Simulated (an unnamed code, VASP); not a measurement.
# Two plane-wave programs on Ba

INCAR

```
  PREC = Accurate
  ENCUT = 520
  EDIFF = 1E-6
  ISMEAR = 0
  SIGMA = 0.15
  LREAL = False
  LASPH = True
  NELM = 60
  ALGO = Fast
  ISIF = 2
  LWAVE = False
  LCHARG = True
  GGA = PS
  LELF = True
  LVHAR = True
  NBANDS = 17
```

File KPOINTS:

```
regular mesh
0
Gamma
  9 9 14
```

File POSCAR:

```
Ba
1.0
    7.1932422879      0.0000000000      0.0000000000
   -3.5966211440      6.2295305569      0.0000000000
    0.0000000000      0.0000000000      3.6980088286
Ba
2
Direct
    0.3333333333      0.6666666667      0.5000000000
    0.6666666667      0.3333333333      0.5000000000
```

Input for the unnamed code:

```yaml
crystal:
  lattice:
    - [7.1932422879, 0.0, 0.0]
    - [-3.596621144, 6.2295305569, 0.0]
    - [0.0, 0.0, 3.6980088286]
  atoms:
    - { symbol: Ba, position: [0.3333333333, 0.6666666667, 0.5] }
    - { symbol: Ba, position: [0.6666666667, 0.3333333333, 0.5] }
basis:
  ecutwfc: 420
kpoints:
  mp_grid: { grid: [9, 9, 14] }
hamiltonian:
  xc: pbesol
scf:
  occupations: { method: gaussian, width: 0.15 }
output:
  forces: true
  stress: true
  eigenvalues: true
```

Alike in both runs: task single point; functional PBEsol; k mesh 9 × 9 × 14; occupations gaussian, width 0.15 eV; no spin polarisation.

```csv
,VASP,unnamed code
version,VASP 6.6.1,unnamed code
potentials or method,"VASP PAW PBE potentials, release 64 (Ba_sv)","scalar-relativistic, plane waves, PAW"
plane-wave cutoff (eV),520,420
valence electrons in the cell,20,20
```

The unnamed code gave:

```
gap on the k mesh at the Fermi level (eV)                     : none
pressure (GPa)                                                : -0.1
traceless stress, the component that is largest in VASP (GPa) : 0.98
```

Task: Which values does VASP return?

Result: gap on the k mesh at the Fermi level (eV): none; pressure (GPa): 0.0; traceless stress, the component that is largest in VASP (GPa): 1.04.

VASP's potentials were made for PBE, not for PBEsol. A gap of «none» marks a metal or a gap that the smearing closes.

Spin-orbit coupling is off throughout.
